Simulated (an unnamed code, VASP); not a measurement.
## Two plane-wave programs on ZnO

File INCAR:

```
ALGO     = Normal         # electronic algorithm
DIPOL    = 0.5 0.5 0.357
EDIFF    = 1E-6           # SCF threshold, eV
ENCUT    = 520            # plane-wave cutoff, eV
GGA      = PE             # functional
GGA_COMPAT= F            
IDIPOL   = 3            
ISIF     = 2              # what is computed and relaxed
ISMEAR   = 0              # smearing method
IVDW     = 12             # dispersion correction
LASPH    = T              # aspherical terms in the spheres
LCHARG   = F              # write CHGCAR
LDIPOL   = T            
LREAL    = F              # projectors in reciprocal space
LWAVE    = F              # write WAVECAR
NBANDS   = 26             # bands
NELM     = 120            # most SCF steps
NELMDL   = -8           
PREC     = Accurate       # precision mode
SIGMA    = 0.05           # smearing width, eV
```

KPOINTS

```
k-points
0
Gamma
  9 9 1
```

Contents of POSCAR:

```
ZnO
1.0
    3.2707358126      0.0000000000      0.0000000000
   -1.6353679063      2.8325403027      0.0000000000
    0.0000000000      0.0000000000     17.5000000000
Zn O
2 2
Direct
    0.3333333333      0.6666666667      0.2571428571
    0.3333333333      0.6666666667      0.4571428571
    0.6666666667      0.3333333333      0.2571428571
    0.6666666667      0.3333333333      0.4571428571
```

Input for the unnamed code:

```yaml
crystal:
  lattice:
    - [3.2707357223, 0.0, 0.0]
    - [-1.6353678612, 2.8325402246, 0.0]
    - [0.0, 0.0, 17.5]
  atoms:
    - { symbol: Zn, position: [0.3333333333, 0.6666666667, 0.2571428571] }
    - { symbol: O, position: [0.6666666667, 0.3333333333, 0.2571428571] }
    - { symbol: Zn, position: [0.3333333333, 0.6666666667, 0.4571428571] }
    - { symbol: O, position: [0.6666666667, 0.3333333333, 0.4571428571] }
basis:
  ecutwfc: 420
kpoints:
  mp_grid: { grid: [9, 9, 1] }
hamiltonian:
  xc: pbe
  dispersion: d3bj
scf:
  occupations: { method: gaussian, width: 0.05 }
output:
  forces: true
  eigenvalues: true
efield:
  axis: 3
  dipole_correction: true
  ramp_width: 0.04
```

Alike in both runs: task single point; functional PBE; dispersion D3(BJ); k mesh 9 × 9 × 1; occupations gaussian, width 0.05 eV; no spin polarisation.

```csv
,VASP,unnamed code
version,VASP 6.6.1,unnamed code
potentials or method,"VASP PAW PBE potentials, release 64 (Zn, O), cutoff 520 eV","scalar-relativistic, plane waves, PAW"
valence electrons in the cell,36,36
```

The unnamed code gave:

```
gap on the k mesh at the Fermi level (eV) : 1.21
least direct gap on the mesh (eV)         : 1.21
rms of the force components (eV/Å)        : 0.041
```

Problem. What did VASP give for the same quantities?

Solution. gap on the k mesh at the Fermi level (eV): 1.21; least direct gap on the mesh (eV): 1.21; rms of the force components (eV/Å): 0.042.

Cost of the runs:

|  | unnamed code | VASP |
| --- | --- | --- |
| wall time | 3.4 s | not given |
| run on | 1 thread | 1 core |
| processor | Arm Neoverse V2 | Intel Xeon 8259CL |
| launch command | `dft run input.yaml --threads 1 --pin off --max-ram 3072MiB --backend cpu --events-out ev --progress --plain --runs-dir out` | `mpirun -np 1 vasp_std > vasp.out` |

Each run was timed once on a host shared with other jobs, which can slow it. A time includes anything else that the run computed. The unnamed code was a development build. These times show the scale of the cost.
